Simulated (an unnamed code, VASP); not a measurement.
**One calculation of AlP, two programs**

Contents of INCAR:

```
SYSTEM = AlP
PREC = Accurate
ENCUT = 500
EDIFF = 1E-6
ISMEAR = 0
SIGMA = 0.02
LREAL = .FALSE.
LASPH = .TRUE.
NELM = 120
ALGO = Normal
ISIF = 2
LWAVE = .FALSE.
LCHARG = .FALSE.
NBANDS = 11
GGA_COMPAT = .FALSE.
```

File KPOINTS:

```
regular mesh
0
G
  10 10 10
  0 0 0
```

POSCAR

```
AlP
1.0
    0.0000000000      2.7168541462      2.7168541462
    2.7168541462      0.0000000000      2.7168541462
    2.7168541462      2.7168541462      0.0000000000
Al P
1 1
Direct
    0.0000000000      0.0000000000      0.0000000000
    0.2500000000      0.2500000000      0.2500000000
```

Input for the unnamed code:

```yaml
crystal:
  lattice:
    - [0.0, 2.7168541462, 2.7168541462]
    - [2.7168541462, 0.0, 2.7168541462]
    - [2.7168541462, 2.7168541462, 0.0]
  atoms:
    - { symbol: Al, position: [0.0, 0.0, 0.0] }
    - { symbol: P, position: [0.25, 0.25, 0.25] }
basis:
  ecutwfc: 420
kpoints:
  mp_grid: { grid: [10, 10, 10] }
  band_path:
    path:
      - [[0.0, 0.0, 0.0], [-0.5, -0.5, 0.0], [-0.375, -0.375, 0.25]]
      - [[-0.375, 0.0, 0.375], [0.0, 0.0, 0.0], [0.0, 0.0, 0.5], [-0.5, -0.25, 0.25], [-0.5, -0.5, 0.0]]
    npoints: 10
hamiltonian:
  xc: lda
  pseudopotentials: { kind: paw, paw: { folder: soft_1 } }
scf:
  occupations: { method: gaussian, width: 0.02 }
  n_extra_bands: 7
output:
  forces: true
  stress: true
  eigenvalues: true
```

Alike in both runs: task single point; functional LDA; k mesh 10 × 10 × 10; occupations gaussian, width 0.02 eV; no spin polarisation.

|  | VASP | unnamed code |
| --- | --- | --- |
| version | VASP 6.6.1 | unnamed code |
| potentials or method | VASP PAW LDA potentials, release 64 (Al, P), cutoff 500 eV | scalar-relativistic, plane waves, PAW |
| valence electrons in the cell | 8 | 8 |

```csv
,VASP,unnamed code,unnamed code less VASP
gap on the k mesh at the Fermi level (eV),1.41,1.42,+0.005
least direct gap on the mesh (eV),3.24,3.23,-0.016
pressure (GPa),0.1,0.0,-0.05
```

LDA's correlation is that of Perdew and Zunger in VASP and of Perdew and Wang (1992) in the unnamed code.

How long it took:

|  | unnamed code | VASP |
| --- | --- | --- |
| wall time | 0.62 s | not given |
| run on | 4 threads | 1 core |
| processor | Intel Xeon 6975P-C (Granite Rapids) | Intel Xeon 8259CL |
| launch command | `dft run input.yaml --threads 4 --pin off --max-ram 10240MiB --backend cpu --events-out ev --progress --plain --runs-dir out` | `mpirun -np 1 vasp_std > vasp.out` |

Each run was timed once on a host shared with other jobs, which can slow it. A time includes anything else that the run computed. The unnamed code was a development build.
